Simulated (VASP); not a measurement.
Write the native input for VASP 6.6.1 that does the following.

```
Task                   : single point
Functional             : PBE
Dispersion             : D4
Potentials or basis    : VASP PAW PBE potentials, release 64 (Ga_d, N, H)
Cutoff                 : 520 eV
k mesh                 : 1 × 1 × 1
Occupations            : gaussian, width 0.03 eV
Spin                   : no spin polarisation
Dipole correction      : no
Further INCAR settings : LREAL = Auto; ALGO = Normal; EDIFF = 1e-06; NBANDS = 372; NELMDL = -8
```

The structure of Ga36H3N37 lies in POSCAR:

```
Ga36H3N37
1.0
    9.5670000000      0.0000000000      0.0000000000
    0.0000000000     10.3700000000      0.0000000000
    0.0000000000      0.0000000000     21.9440950296
Ga N H
36 37 3
Direct
    0.1666666700      0.0000000000      0.1139258600
    0.0000000000      0.2500000000      0.1558772400
   -0.0003345300      0.0055879100      0.2415248700
    0.1664299100      0.2577972400      0.2808842900
    0.1627580800      0.0030489700      0.3680129300
    0.0002650300      0.2711714200      0.3968899500
    0.1666666700      0.5000000000      0.1139258600
    0.0000000000      0.7500000000      0.1558772400
   -0.0001632300      0.5071262300      0.2414738900
    0.1686420600      0.7552708100      0.2827006500
    0.1659035400      0.5072863500      0.3705793000
    0.0029090300      0.7694033300      0.3983006700
    0.5000000000      0.0000000000      0.1139258600
    0.3333333300      0.2500000000      0.1558772400
    0.3333677000      0.0066837900      0.2407529500
    0.5002529900      0.2579115800      0.2809282800
    0.5038249600      0.0032510700      0.3681676400
    0.3332735600      0.2733312500      0.3956310800
    0.5000000000      0.5000000000      0.1139258600
    0.3333333300      0.7500000000      0.1558772400
    0.3333582300      0.5067284100      0.2413725500
    0.4979563700      0.7553111100      0.2828351800
    0.5004407800      0.5074923600      0.3708511000
    0.3320360200      0.7524687600      0.4149153300
    0.8333333300      0.0000000000      0.1139258600
    0.6666666700      0.2500000000      0.1558772400
    0.6669319200      0.0055577000      0.2415438200
    0.8333093000      0.2571466100      0.2812964100
    0.8334108500      0.0034310400      0.3718929100
    0.6664504900      0.2715641100      0.3969487200
    0.8333333300      0.5000000000      0.1139258600
    0.6666666700      0.7500000000      0.1558772400
    0.6667684800      0.5072170900      0.2415105100
    0.8336713500      0.7564631600      0.2816674300
    0.8333506200      0.5048358700      0.3712766400
    0.6651950400      0.7695882500      0.3972544100
    0.1666666700      0.1885000000      0.1139258600
    0.0000000000      0.4385000000      0.1558772400
   -0.0000268100      0.1928199200      0.2427119000
    0.1665866400      0.4448360700      0.2819293400
    0.1672009800      0.1907781600      0.3684919400
    0.0004077000      0.4450512200      0.4079517900
    0.1666666700      0.6885000000      0.1139258600
    0.0000000000      0.9385000000      0.1558772400
    0.0006155700      0.6941089900      0.2427219500
    0.1679239800      0.9440180600      0.2819578600
    0.1691990900      0.6945376600      0.3678022200
    0.0009943400      0.9449238300      0.4087805000
    0.5000000000      0.1885000000      0.1139258600
    0.3333333300      0.4385000000      0.1558772400
    0.3333901800      0.1935432900      0.2426528100
    0.5000639300      0.4450194100      0.2820820500
    0.4996011900      0.1909760900      0.3686091300
    0.3331146400      0.4464766200      0.4076308600
    0.5000000000      0.6885000000      0.1139258600
    0.3333333300      0.9385000000      0.1558772400
    0.3334437900      0.6933904400      0.2420960500
    0.4987374600      0.9440766400      0.2821084000
    0.4974163700      0.6948669800      0.3684018200
    0.3334510000      0.9422063700      0.4072176100
    0.8333333300      0.1885000000      0.1139258600
    0.6666666700      0.4385000000      0.1558772400
    0.6666256900      0.1928259000      0.2427262000
    0.8332837400      0.4447193300      0.2821463900
    0.8332102200      0.1914425700      0.3687508900
    0.6661880400      0.4455008900      0.4082283000
    0.8333333300      0.6885000000      0.1139258600
    0.6666666700      0.9385000000      0.1558772400
    0.6661974800      0.6942416400      0.2428954600
    0.8332898300      0.9443954300      0.2826709400
    0.8340752700      0.6925899000      0.3693118100
    0.6656442700      0.9447093800      0.4089536700
    0.3071743500      0.7054867400      0.4965429400
    0.3185668800      0.6079666700      0.5014035000
    0.3736587200      0.7484749400      0.5266985100
    0.3318705800      0.9759162700      0.4511301000
```

These files were run (other wordings do the same):

INCAR

```
PREC = Accurate
ENCUT = 520
EDIFF = 1E-6
ISMEAR = 0
SIGMA = 0.03
LREAL = Auto
LASPH = True
NELM = 120
ALGO = Normal
ISIF = 2
LWAVE = False
LCHARG = False
GGA = PE
IVDW = 13
NBANDS = 372
GGA_COMPAT = False
NELMDL = -8
```

KPOINTS

```
regular mesh
0
Gamma
  1 1 1
```

Potentials or basis: VASP PAW PBE potentials, release 64 (Ga_d, N, H).

The run is started by

```console
$ cat potpaw_PBE.64/Ga_d/POTCAR potpaw_PBE.64/N/POTCAR potpaw_PBE.64/H/POTCAR > POTCAR
$ mpirun -np 1 vasp_gam > vasp.out
```

It gave:

```json
{
 "Largest force": "2.521 eV/Å",
 "Band gap on the k mesh": "0.70 eV",
 "Dispersion energy per atom": "-0.299 eV"
}
```

Caveat: the k points lie up to 0.66 Å⁻¹ apart; there is no dipole correction, which matters where the two faces differ; semilocal functionals underestimate gaps, and a narrow one can read as zero.

It took 93 min on 1 thread of Intel Xeon 8259CL, with other jobs on the host, peak memory 1.8 GiB.
